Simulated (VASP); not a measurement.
# W (a cell with a defect) in VASP: a series of runs, part 2 of 2

VASP 6.6.1. Earlier steps stand in the parts before.

### 3 Single point, PBEsol

The input, INCAR:

```
SYSTEM = W
ALGO = Normal
EDIFF = 1E-7
ENCUT = 520
GGA = PS
ISIF = 2
ISMEAR = -1
LASPH = .True.
LCHARG = .False.
LREAL = Auto
LWAVE = .False.
NBANDS = 133
NELM = 100
PREC = Accurate
SIGMA = 0.1
```

The input, KPOINTS:

```
k-points
0
Gamma
  2 2 2
  0 0 0
```

The input, POSCAR:

```
W
1.0
    6.3200000000      0.0000000000      0.0000000000
    0.0000000000      6.3200000000      0.0000000000
    0.0000000000      0.0000000000      6.3200000000
W
17
Direct
    0.0345253165     -0.0139398734     -0.0446202532
    0.5871835443      0.0308860759     -0.0619145570
    0.0913449367      0.5150316456     -0.0426424051
   -0.0460284810      0.0847151899      0.5336708861
    0.2738924051      0.2271360759      0.1913132911
    0.5522626582      0.4861392405     -0.0268512658
    0.5456012658      0.0169936709      0.4592879747
    0.7840664557      0.2645569620      0.2039398734
    0.0389240506      0.4744462025      0.4486708861
    0.1621677215      0.8568670886      0.3909177215
    0.3086550633      0.2227531646      0.6951107595
    0.5458702532      0.5175632911      0.4340189873
    0.8081962025      0.7749367089      0.2247151899
    0.7651107595      0.3174841772      0.7416297468
    0.3268987342      0.7674367089      0.7190822785
    0.8342879747      0.7471518987      0.6793512658
    0.3974050633      0.7575632911      0.1375316456
```

Potentials or basis: VASP PAW PBE potentials, release 64 (W_sv).

Launch:

```console
> cat potpaw_PBE.64/W_sv/POTCAR > POTCAR
> mpirun -np 1 vasp_std > vasp.out
```

OUTCAR:

```text
SYSTEM = W
   EDIFF = 1E-7
   ENCUT = 520
   GGA = PS
   ISIF = 2
   ISMEAR = -1
   LASPH = .True.
   LREAL = Auto
   NELM = 100
   PREC = Accurate

 ion  position               nearest neighbor table
   1  0.035  0.986  0.955-  13 2.59   5 2.61  16 2.63  15 2.75   4 2.78  11 2.82   8 2.84   2 2.84
                            17 2.94  10 2.98   3 3.00  14 3.02   3 3.36
   2  0.587  0.031  0.938-  17 2.45  14 2.47   8 2.56  11 2.63  15 2.72  13 2.80   5 2.83   1 2.84
                            16 2.89   6 2.89   7 3.04   7 3.31   6 3.46   4 3.47
   3  0.091  0.515  0.957-   5 2.61  15 2.65  17 2.72  14 2.77  16 2.81  11 2.84   6 2.92   8 2.95
                            13 2.96   1 3.00   9 3.13   9 3.24   1 3.36   6 3.41
   4  0.954  0.085  0.534-  10 2.15  14 2.31  16 2.44   9 2.58   8 2.61  11 2.61   7 2.66   1 2.78
                            13 2.91   5 3.10  15 3.31   2 3.47
   5  0.274  0.227  0.191-   3 2.61   1 2.61   9 2.70  10 2.75   7 2.75   6 2.77   2 2.83  12 2.95
                            17 3.09   4 3.10   8 3.11  11 3.14  11 3.19   8 3.23  17 3.46
   6  0.552  0.486  0.973-  17 2.23  14 2.26   8 2.50   5 2.77  15 2.79  11 2.87   2 2.89  13 2.91
                            12 2.92   3 2.92  16 3.06  12 3.41   3 3.41   2 3.46
   7  0.546  0.017  0.459-  11 2.48   4 2.66  10 2.66  15 2.66  13 2.70   8 2.71   5 2.75  17 2.78
                            16 2.86  14 2.95   2 3.04  12 3.16  12 3.17   2 3.31
[... 1296 lines left out ...]

------------------------ aborting loop because EDIFF is reached ----------------------------------------

  FORCE on cell =-STRESS in cart. coord.  units (eV):
  Direction    XX          YY          ZZ          XY          YZ          ZX
  --------------------------------------------------------------------------------------
  -------------------------------------------------------------------------------------
  Total       62.0278067     65.9858596     62.6754621    -17.5681758     10.3830010    -13.2908771
  in kB      393.6821937    418.8034266    397.7927760   -111.5028622     65.8995185    -84.3554193
  external PRESSURE =     403.4261321 kB  Pullay stress =       0.0000000 kB

 VOLUME and BASIS-vectors are now :
 -----------------------------------------------------------------------------
  energy-cutoff  :      520.00
  volume of cell :      252.44
      direct lattice vectors                 reciprocal lattice vectors
     6.320000000  0.000000000  0.000000000     0.158227848  0.000000000  0.000000000
     0.000000000  6.320000000  0.000000000     0.000000000  0.158227848  0.000000000
     0.000000000  0.000000000  6.320000000     0.000000000  0.000000000  0.158227848

 POSITION                                       TOTAL-FORCE (eV/Angst)
 -----------------------------------------------------------------------------------
      0.21820      6.23190      6.03800         1.331454      1.471463      0.284001
      3.71100      0.19520      5.92870        -0.462542     -1.696865     -0.192234
      0.57730      3.25500      6.05050        -2.196262     -0.376427      0.506702
      6.02910      0.53540      3.37280        -2.014085      2.707743      0.468815
      1.73100      1.43550      1.20910         1.451766      0.817463      0.806377
      3.49030      3.07240      6.15030        -0.119911      0.419007     -2.099470
[... 9 lines left out ...]
      5.27270      4.72200      4.29350        -2.572990     -1.855463      2.421274
      2.51160      4.78780      0.86920        -2.538968      1.821418      0.225961
 -----------------------------------------------------------------------------------
    total drift:                               -0.002503      0.002228     -0.004001

  FREE ENERGIE OF THE ION-ELECTRON SYSTEM (eV)
  ---------------------------------------------------
  free  energy   TOTEN  =      -218.8769208263 eV

  energy  without entropy=     -218.5293569392  energy(sigma->0) =     -218.70313888
```

OSZICAR:

```text
N       E                     dE             d eps       ncg     rms          rms(c)
DAV:   1     0.380620408856E+04    0.38062E+04   -0.13452E+05  2128   0.216E+03
DAV:   2     0.111559002893E+03   -0.36946E+04   -0.36361E+04  2128   0.739E+02
[... 11 lines left out ...]
DAV:  14    -0.218876925784E+03    0.44058E-04   -0.40079E-04  2576   0.108E-01    0.636E-02
DAV:  15    -0.218876926718E+03   -0.93341E-06   -0.58984E-05  2592   0.421E-02    0.316E-02
DAV:  16    -0.218876926188E+03    0.52982E-06   -0.10642E-05  2664   0.192E-02    0.128E-02
DAV:  17    -0.218876921716E+03    0.44715E-05   -0.55433E-06  2688   0.144E-02    0.477E-03
DAV:  18    -0.218876921035E+03    0.68074E-06   -0.91053E-07  2448   0.544E-03    0.269E-03
DAV:  19    -0.218876920823E+03    0.21244E-06   -0.15931E-07  1328   0.250E-03    0.139E-03
DAV:  20    -0.218876920826E+03   -0.32851E-08   -0.46802E-08  1264   0.128E-03
   1 F= -.21887692E+03 E0= -.21870314E+03  d E =-.347564E+00
```

stdout:

```text
POSCAR found type information on POSCAR W
 POSCAR found :  1 types and      17 ions
 scaLAPACK will be used
 -----------------------------------------------------------------------------
|                                                                             |
|                                                                             |
|     You enforced a specific xc type in the INCAR file but a different       |
|     I HOPE YOU KNOW WHAT YOU ARE DOING!                                     |
|                                                                             |
 -----------------------------------------------------------------------------

 LDA part: xc-table for (Slater+PW92), standard interpolation
 POSCAR, INCAR and KPOINTS ok, starting setup
 FFT: planning ... GRIDC
 FFT: planning ... GRID_SOFT
 FFT: planning ... GRID
 WAVECAR not read
 entering main loop
```

Run time: 7 min. Hardware: 1 thread of Intel Xeon Platinum 8488C (Sapphire Rapids), shared host; peak memory 0.41 GiB.

What came out:

```yaml
Free_energy: -218.8769 eV
Pressure: 40.3 GPa
Largest_force: 4.969 eV/Å
Band_gap_on_the_k_mesh: zero (bands 119 and 120 overlap by 0.47 eV)
```

Forces in eV/Å, atoms in the order of the input:
```
W    1.331  1.471  0.284
W   -0.463 -1.697 -0.192
W   -2.196 -0.376  0.507
W   -2.014  2.708  0.469
W    1.452  0.817  0.806
W   -0.120  0.419 -2.099
W    2.003 -0.363 -0.742
W    1.369  0.237 -0.360
W    2.157  0.564  0.450
W    1.812 -2.794 -3.689
W   -0.917  3.139  1.108
W   -0.913 -0.717  2.125
W   -0.323 -1.321 -1.663
W    1.672  0.419 -1.251
W    0.263 -2.474  1.600
W   -2.573 -1.855  2.421
W   -2.539  1.821  0.226
```

Levels at points of the mesh, in eV from the Fermi level:
| k point | band 117 | band 118 | band 119 | band 120 | band 121 | band 122 |
| --- | --- | --- | --- | --- | --- | --- |
| (0.00, 0.00, 0.00) | 0.02 | 0.05 | 0.28 | 0.39 | 0.42 | 0.47 |
| (0.50, 0.00, 0.00) | -0.56 | -0.27 | 0.02 | 0.08 | 0.15 | 0.49 |
| (0.00, 0.50, 0.00) | -0.40 | -0.20 | -0.08 | 0.10 | 0.21 | 0.57 |
| (0.00, 0.00, 0.50) | -0.46 | -0.27 | -0.23 | 0.13 | 0.23 | 0.44 |
| (0.50, 0.50, 0.00) | -0.61 | -0.55 | -0.47 | -0.05 | 0.38 | 0.67 |
| (0.00, 0.50, 0.50) | -0.71 | -0.50 | -0.22 | -0.19 | 0.08 | 0.51 |
| (0.50, 0.00, 0.50) | -0.63 | -0.37 | -0.13 | -0.07 | 0.19 | 0.38 |
| (0.50, 0.50, 0.50) | -0.59 | -0.15 | -0.07 | 0.07 | 0.42 | 0.52 |

Caveat: the k points lie up to 0.50 Å⁻¹ apart; the PAW data sets were made with another functional, which shifts forces and pressure a little; spin-orbit coupling is left out, which moves the levels of the heavy elements.
